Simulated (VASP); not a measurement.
# Ga4Sb3As (I-42m) in VASP: a series of runs, part 2 of 2

VASP 6.6.1.

### Step 3. Single point, PBE

This run uses another cell than the first one, of 28.33 Å³/atom.

File INCAR:

```
ALGO = Normal ; EDIFF = 1E-6
ENCUT = 520 ; GGA = PE
ISIF = 2 ; ISMEAR = -1
LASPH = True ; LCHARG = True
LELF = True ; LREAL = False
LVHAR = True ; LWAVE = False
NBANDS = 46 ; NELM = 60
PREC = Accurate ; SIGMA = 0.02
```

File KPOINTS:

```
k-points
0
Gamma
  6 6 6
```

File POSCAR:

```
Ga4Sb3As
1.0
   -3.0497620556      3.0497620556      6.0913241728
    3.0497620556     -3.0497620556      6.0913241728
    3.0497620556      3.0497620556     -6.0913241728
As Ga Sb
1 4 3
Direct
    0.0000000000      0.0000000000      0.0000000000
    0.6418254307      0.6418254307      0.5249997346
    0.8831743039      0.3581745693      0.0000000000
    0.1168256961      0.1168256961      0.4750002654
    0.3581745693      0.8831743039      0.0000000000
    0.2500000000      0.7500000000      0.5000000000
    0.5000000000      0.5000000000      0.0000000000
    0.7500000000      0.2500000000      0.5000000000
```

Potentials or basis: VASP PAW PBE potentials, release 64 (As, Ga_d, Sb).

Run with:

```bash
$ cat potpaw_PBE.64/As/POTCAR potpaw_PBE.64/Ga_d/POTCAR potpaw_PBE.64/Sb/POTCAR > POTCAR
$ mpirun -np 1 vasp_std > vasp.out
```

OUTCAR:

```text
EDIFF = 1E-6
   ENCUT = 520
   GGA = PE
   ISIF = 2
   ISMEAR = -1
   LASPH = True
   LREAL = False
   NELM = 60
   PREC = Accurate

 ion  position               nearest neighbor table
   1  0.000  0.000  0.000-   4 2.52   3 2.52   2 2.52   5 2.52
   2  0.642  0.642  0.525-   1 2.52   6 2.67   8 2.67   7 2.70
   3  0.883  0.358  0.000-   1 2.52   6 2.67   8 2.67   7 2.70
   4  0.117  0.117  0.475-   1 2.52   6 2.67   8 2.67   7 2.70
   5  0.358  0.883  0.000-   1 2.52   8 2.67   6 2.67   7 2.70
   6  0.250  0.750  0.500-   2 2.67   4 2.67   5 2.67   3 2.67
   7  0.500  0.500  0.000-   2 2.70   3 2.70   5 2.70   4 2.70
   8  0.750  0.250  0.500-   2 2.67   3 2.67   4 2.67   5 2.67

  LATTYP: Found a body centered tetragonal cell.
 ALAT       =     6.0995241112
 C/A-ratio  =     1.9973112858

  Lattice vectors:

 A1 = (  -3.0497620556,   3.0497620556,   6.0913241728)
 A2 = (   3.0497620556,  -3.0497620556,   6.0913241728)
 A3 = (   3.0497620556,   3.0497620556,  -6.0913241728)

Analysis of symmetry for initial positions (statically):
=====================================================================
 Subroutine PRICEL returns:
 Original cell was already a primitive cell.

 Routine SETGRP: Setting up the symmetry group for a
 body centered tetragonal supercell.

 Subroutine GETGRP returns: Found  8 space group operations
 (whereof  8 operations were pure point group operations)
 out of a pool of 16 trial point group operations.

The static configuration has the point symmetry D_2d.

Analysis of symmetry for dynamics (positions and initial velocities):
=====================================================================
 Subroutine PRICEL returns:
 Original cell was already a primitive cell.

 Routine SETGRP: Setting up the symmetry group for a
 body centered tetragonal supercell.

 Subroutine GETGRP returns: Found  8 space group operations
 (whereof  8 operations were pure point group operations)
 out of a pool of 16 trial point group operations.
[... 131 lines left out ...]
   IMIX   =      4    mixing-type and parameters
     AMIX     =   0.40;   BMIX     =  1.00
     AMIX_MAG =   1.60;   BMIX_MAG =  1.00
  volume/ion in A,a.u.               =      28.33       191.17
  Fermi-wavevector in a.u.,A,eV,Ry     =   1.117080  2.110976 16.978285  1.247869
  Thomas-Fermi vector in A             =   2.253700
   LORBIT       =      0    0 simple, 1 ext, 2 COOP (PROOUT), +10 PAW based schemes
   GGA     = PE    functional components
   LHFCALC =     F    Hartree Fock is set to
   AEXX    =    0.0000 exact exchange contribution
   IVDW    =     0    specifies the selected vdW correction
   LEPSILON=     F    determine dielectric tensor
   LRPA    =     F    only Hartree local field effects (RPA)
 non-spin polarized calculation
  energy-cutoff  :      520.00
  volume of cell :      226.62
 maximum number of plane-waves:      6134
   NGX = 27   NGY = 27   NGZ = 27

 number of electron      72.0000016 magnetization

 Free energy of the ion-electron system (eV)
  ---------------------------------------------------
  ext. energy  EPLUGINS =         0.00000000
  ---------------------------------------------------
  free energy    TOTEN  =       -30.28837776 eV

  energy without entropy =      -30.28801295  energy(sigma->0) =      -30.28819536

 E-fermi :   4.2559     XC(G=0):  -9.0120

 val. band max:        4.2423311076   @ k =   0.0000   0.0000   0.0000
 cond. band min:       4.4502984495   @ k =   0.5000   0.5000  -0.0000
 fundamental gap:      0.2079673420
 Fermi energy:         4.2558796734

 k-point     1 :       0.0000    0.0000    0.0000
  band No.  band energies     occupation
      1     -10.7358      2.00000
      2     -10.7029      2.00000
      3     -10.7003      2.00000
      4     -10.6673      2.00000
      5     -10.6673      2.00000
      6     -10.6668      2.00000
[... 1165 lines left out ...]
     45       7.8947      0.00000
     46       8.5310      0.00000

 [... further k-points ...]
[... 5 lines left out ...]
  --------------------------------------------------------------------------------------
  -------------------------------------------------------------------------------------
  Total        0.1140696      0.1140696      0.1016482      0.0000000     -0.0000000      0.0000000
  in kB        0.8064489      0.8064489      0.7186322      0.0000000     -0.0000000      0.0000000
  external PRESSURE =       0.7771766 kB  Pullay stress =       0.0000000 kB

 VOLUME and BASIS-vectors are now :
 -----------------------------------------------------------------------------
  energy-cutoff  :      520.00
  volume of cell :      226.62
      direct lattice vectors                 reciprocal lattice vectors
    -3.049762056  3.049762056  6.091324173     0.000000000  0.163947216  0.082083958
     3.049762056 -3.049762056  6.091324173     0.163947216  0.000000000  0.082083958
     3.049762056  3.049762056 -6.091324173     0.163947216  0.163947216  0.000000000

 POSITION                                       TOTAL-FORCE (eV/Angst)
 -----------------------------------------------------------------------------------
      0.00000      0.00000      0.00000        -0.000000      0.000000      0.000000
      1.60112      1.60112      4.62119        -0.002197     -0.002197     -0.002596
     -1.60112      1.60112      7.56146         0.002197     -0.002197      0.002596
      1.44864      1.44864     -1.47013         0.002197      0.002197     -0.002596
      1.60112     -1.60112      7.56146        -0.002197      0.002197      0.002596
      3.04976      0.00000      3.04566        -0.000000      0.000000      0.000000
      0.00000      0.00000      6.09132        -0.000000      0.000000      0.000000
      0.00000      3.04976      3.04566        -0.000000      0.000000      0.000000
 -----------------------------------------------------------------------------------
    total drift:                                0.000009      0.000009     -0.000002

  FREE ENERGIE OF THE ION-ELECTRON SYSTEM (eV)
  ---------------------------------------------------
  free  energy   TOTEN  =       -30.2883777646 eV

  energy  without entropy=      -30.2880129480  energy(sigma->0) =      -30.28819536
```

stdout:

```text
POSCAR found type information on POSCAR AsGaSb
 POSCAR found :  3 types and       8 ions
 scaLAPACK will be used
 LDA part: xc-table for (Slater+PW92), standard interpolation
 POSCAR, INCAR and KPOINTS ok, starting setup
 FFT: planning ... GRIDC
 FFT: planning ... GRID_SOFT
 FFT: planning ... GRID
 WAVECAR not read
 entering main loop
```

It took 7.7 min on 1 thread of Intel Xeon Platinum 8259CL at 2.50GHz (Skylake/Cascade Lake), shared host; peak memory 0.59 GiB.

Results:

```
Free energy            : -30.2884 eV
Pressure               : 0.1 GPa
Largest force          : 0.004 eV/Å
Band gap on the k mesh : zero (filled and empty bands touch)
```

Forces in eV/Å, atoms in the order of the input:
```
As   0.000  0.000  0.000
Ga  -0.002 -0.002 -0.003
Ga   0.002 -0.002  0.003
Ga   0.002  0.002 -0.003
Ga  -0.002  0.002  0.003
Sb   0.000  0.000  0.000
Sb   0.000  0.000  0.000
Sb   0.000  0.000  0.000
```

Levels at points of the mesh, in eV from the Fermi level:
```csv
k point,band 33,band 34,band 35,band 36,band 37,band 38,band 39,band 40
"(0.00, 0.00, 0.00)",-2.44,-0.27,-0.02,-0.01,-0.01,1.06,1.39,2.97
"(0.50, 0.00, 0.00)",-2.08,-2.00,-1.39,-1.06,2.25,2.25,2.51,2.72
"(0.50, 0.50, 0.00)",-1.10,-0.96,-0.95,-0.87,0.19,0.60,1.85,2.26
"(0.50, 0.50, 0.50)",-1.71,-1.71,-1.39,-1.39,1.09,1.09,1.30,1.32
```

Caveat: semilocal functionals underestimate gaps, and a narrow one can read as zero; spin-orbit coupling is left out, which moves the levels of the heavy elements.

### Step 4. Relaxation of cell and atoms, PBE

This run uses another cell than the first one, of 25.09 Å³/atom.

File INCAR:

```
SYSTEM = Ga4Sb3As
PREC     = Accurate       ! precision mode
ENCUT    = 600            ! plane-wave cutoff, eV
EDIFF    = 1E-6           ! SCF threshold, eV
ISMEAR   = -1             ! smearing method
SIGMA    = 0.02           ! smearing width, eV
LREAL    = .False.        ! projectors in reciprocal space
LASPH    = .True.         ! aspherical terms in the spheres
NELM     = 60             ! most SCF steps
ALGO     = Normal         ! electronic algorithm
ISIF     = 3              ! what is computed and relaxed
LWAVE    = .False.        ! write WAVECAR
LCHARG   = .False.        ! write CHGCAR
GGA      = PE             ! functional
IBRION   = 2              ! ionic algorithm
NSW      = 80             ! ionic steps
EDIFFG   = -0.005         ! ionic threshold
```

File KPOINTS:

```
Automatic mesh
0
Gamma
  6 6 6
  0 0 0
```

File POSCAR:

```
Ga4Sb3As
1.0
   -2.9277143475      2.9277143475      5.8554286951
    2.9277143475     -2.9277143475      5.8554286951
    2.9277143475      2.9277143475     -5.8554286951
As Ga Sb
1 4 3
Direct
    0.0000000000      0.0000000000      0.0000000000
    0.6250000000      0.6250000000      0.5000000000
    0.8750000000      0.3750000000      0.0000000000
    0.1250000000      0.1250000000      0.5000000000
    0.3750000000      0.8750000000      0.0000000000
    0.2500000000      0.7500000000      0.5000000000
    0.5000000000      0.5000000000      0.0000000000
    0.7500000000      0.2500000000      0.5000000000
```

Potentials or basis: VASP PAW PBE potentials, release 64 (As, Ga_d, Sb).

Run with:

```bash
$ cat potpaw_PBE.64/As/POTCAR potpaw_PBE.64/Ga_d/POTCAR potpaw_PBE.64/Sb/POTCAR > POTCAR
$ mpirun -np 1 vasp_std > vasp.out
```

OUTCAR:

```text
SYSTEM = Ga4Sb3As
   PREC = Accurate
   ENCUT = 600
   EDIFF = 1E-6
   ISMEAR = -1
   LREAL = .False.
   LASPH = .True.
   NELM = 60
   ISIF = 3
   GGA = PE
   IBRION = 2
   NSW = 80
   EDIFFG = -0.005

 ion  position               nearest neighbor table
   1  0.000  0.000  0.000-   3 2.54   4 2.54   5 2.54   2 2.54
   2  0.625  0.625  0.500-   1 2.54   6 2.54   8 2.54   7 2.54
   3  0.875  0.375  0.000-   1 2.54   6 2.54   7 2.54   8 2.54
   4  0.125  0.125  0.500-   6 2.54   7 2.54   8 2.54   1 2.54
   5  0.375  0.875  0.000-   1 2.54   7 2.54   8 2.54   6 2.54
   6  0.250  0.750  0.500-   2 2.54   4 2.54   5 2.54   3 2.54
   7  0.500  0.500  0.000-   2 2.54   3 2.54   5 2.54   4 2.54
   8  0.750  0.250  0.500-   2 2.54   3 2.54   4 2.54   5 2.54

  LATTYP: Found a body centered tetragonal cell.
 ALAT       =     5.8554286950
 C/A-ratio  =     2.0000000000

  Lattice vectors:

[... 1425 lines left out ...]

  energy  without entropy=      -30.1943672812  energy(sigma->0) =      -30.19454913

[... ionic steps 4 to 10 ...]

--------------------------------------- Ionic step       11  -------------------------------------------

 number of electron      71.9999991 magnetization

------------------------ aborting loop because EDIFF is reached ----------------------------------------
[... 79 lines left out ...]
--------------------------------------- Ionic step       13  -------------------------------------------

 number of electron      71.9999991 magnetization

 Free energy of the ion-electron system (eV)
  ---------------------------------------------------
  ext. energy  EPLUGINS =         0.00000000
  ---------------------------------------------------
  free energy    TOTEN  =       -30.28539081 eV

  energy without entropy =      -30.28502590  energy(sigma->0) =      -30.28520836

 E-fermi :   4.2397     XC(G=0):  -9.0046

 val. band max:        4.2258573219   @ k =   0.0000   0.0000   0.0000
 cond. band min:       4.4311871689   @ k =   0.5000   0.5000  -0.0000
 fundamental gap:      0.2053298470
 Fermi energy:         4.2396904723

 k-point     1 :       0.0000    0.0000    0.0000
  band No.  band energies     occupation
      1     -10.7487      2.00000
      2     -10.7162      2.00000
      3     -10.7136      2.00000
      4     -10.6808      2.00000
      5     -10.6808      2.00000
      6     -10.6802      2.00000
[... 1130 lines left out ...]
  FREE ENERGIE OF THE ION-ELECTRON SYSTEM (eV)
  ---------------------------------------------------
  free  energy   TOTEN  =       -30.2853908080 eV

  energy  without entropy=      -30.2850259033  energy(sigma->0) =      -30.28520836

 reached required accuracy - stopping structural energy minimisation
```

CONTCAR:

```text
Ga4Sb3As
   1.00000000000000
    -3.0516255024822896    3.0516255024822896    6.0941686944928817
     3.0516255024822896   -3.0516255024822896    6.0941686944928817
     3.0516255024822896    3.0516255024822896   -6.0941686944928817
  As              Ga              Sb
     1     4     3
Direct
     0.0000000000000000    0.0000000000000000    0.0000000000000000
     0.6417989582690726    0.6417989582690726    0.5249604178422771
     0.8831614595732044    0.3582010417309274    0.0000000000000000
     0.1168385404267956    0.1168385404267956    0.4750395821577230
     0.3582010417309274    0.8831614595732044    0.0000000000000000
     0.2500000000000000    0.7500000000000000    0.5000000000000000
     0.5000000000000000    0.5000000000000000    0.0000000000000000
     0.7500000000000000    0.2500000000000000    0.5000000000000000

  0.00000000E+00  0.00000000E+00  0.00000000E+00
  0.00000000E+00  0.00000000E+00  0.00000000E+00
  0.00000000E+00  0.00000000E+00  0.00000000E+00
  0.00000000E+00  0.00000000E+00  0.00000000E+00
  0.00000000E+00  0.00000000E+00  0.00000000E+00
  0.00000000E+00  0.00000000E+00  0.00000000E+00
  0.00000000E+00  0.00000000E+00  0.00000000E+00
  0.00000000E+00  0.00000000E+00  0.00000000E+00
```

It took 74 min on 1 thread of Oxide Virtual Turin-like, shared host; peak memory 0.69 GiB.

What came out:

```
Free energy                           : -30.2854 eV
Relaxed volume                        : 28.38 Å³/atom
Relaxed cell                          : a = 7.468 Å, b = 7.468 Å, c = 7.468 Å, α = 131.76°, β = 131.76°, γ = 70.61°
Space group after relaxing (to 0.1 Å) : I-42m (No. 121)
Energy gained by relaxing             : 108.6 meV/atom
Ionic steps                           : 13
Pressure after relaxing               : 0.0 GPa
Band gap on the k mesh                : zero (filled and empty bands touch)
```

Forces in eV/Å, atoms in the order of the input:
```
As   0.000  0.000  0.000
Ga  -0.001 -0.001 -0.002
Ga   0.001 -0.001  0.002
Ga   0.001  0.001 -0.002
Ga  -0.001  0.001  0.002
Sb   0.000  0.000  0.000
Sb   0.000  0.000  0.000
Sb   0.000  0.000  0.000
```

The path:
```csv
step,energy change (eV),largest force (eV/Å),pressure (GPa),volume (Å³)
1,0.0000,1.1903,8.45,200.76
2,-0.6967,0.3807,-2.47,241.74
3,-0.7785,0.5488,-0.49,230.12
4,-0.8308,0.3682,-0.26,228.74
5,-0.8667,0.0957,0.14,226.06
6,-0.8674,0.0794,0.14,226.38
7,-0.8688,0.0359,-0.07,227.35
8,-0.8688,0.0319,-0.12,227.45
9,-0.8691,0.0082,0.01,226.99
10,-0.8691,0.0058,-0.02,227.06
11,-0.8691,0.0075,0.02,227.05
12,-0.8691,0.0057,-0.01,227.06
13,-0.8691,0.0029,0.02,227.01
```

Final structure:
```yaml
crystal:
  lattice:
    - [-3.05163, 3.05163, 6.09417]
    - [3.05163, -3.05163, 6.09417]
    - [3.05163, 3.05163, -6.09417]
  atoms:
    - { symbol: As, position: [0.00000, 0.00000, 0.00000] }
    - { symbol: Ga, position: [0.64180, 0.64180, 0.52496] }
    - { symbol: Ga, position: [0.88316, 0.35820, 0.00000] }
    - { symbol: Ga, position: [0.11684, 0.11684, 0.47504] }
    - { symbol: Ga, position: [0.35820, 0.88316, 0.00000] }
    - { symbol: Sb, position: [0.25000, 0.75000, 0.50000] }
    - { symbol: Sb, position: [0.50000, 0.50000, 0.00000] }
    - { symbol: Sb, position: [0.75000, 0.25000, 0.50000] }
```

Caveat: semilocal functionals underestimate gaps, and a narrow one can read as zero; spin-orbit coupling is left out, which moves the levels of the heavy elements.

### Step 5. Summary

| task | cell | cutoff (eV) | gap on the mesh (eV) | pressure (GPa) |
| --- | --- | --- | --- | --- |
| single point | a = 7.364 Å, angles 131.8, 131.8, 70.6°, 8 atoms, atomic positions A | 520 | 0.01 | 2.2 |
| single point | a = 7.464 Å, angles 131.8, 131.8, 70.6°, 8 atoms, atomic positions B | 520 | none | 0.1 |
| relaxation of cell and atoms | relaxed from a = 7.171 Å, angles 131.8, 131.8, 70.5°, 8 atoms, atomic positions C | 600 | none | 0.0 |

Alike in all rows: level PBE; potentials or basis VASP PAW PBE potentials, release 64 (As, Ga_d, Sb); no spin polarisation; k mesh 6 × 6 × 6; smearing fermi-dirac 0.02 eV.

Caveats: semilocal functionals underestimate gaps, and a narrow one can read as zero; spin-orbit coupling is left out, which moves the levels of the heavy elements; the smearing spreads over this small gap (at least some runs).

Total energies depend on the potentials used, so only differences within one code and one set of settings carry meaning.

The gap in the log of VASP goes by the Fermi energy; the results here count the filled bands.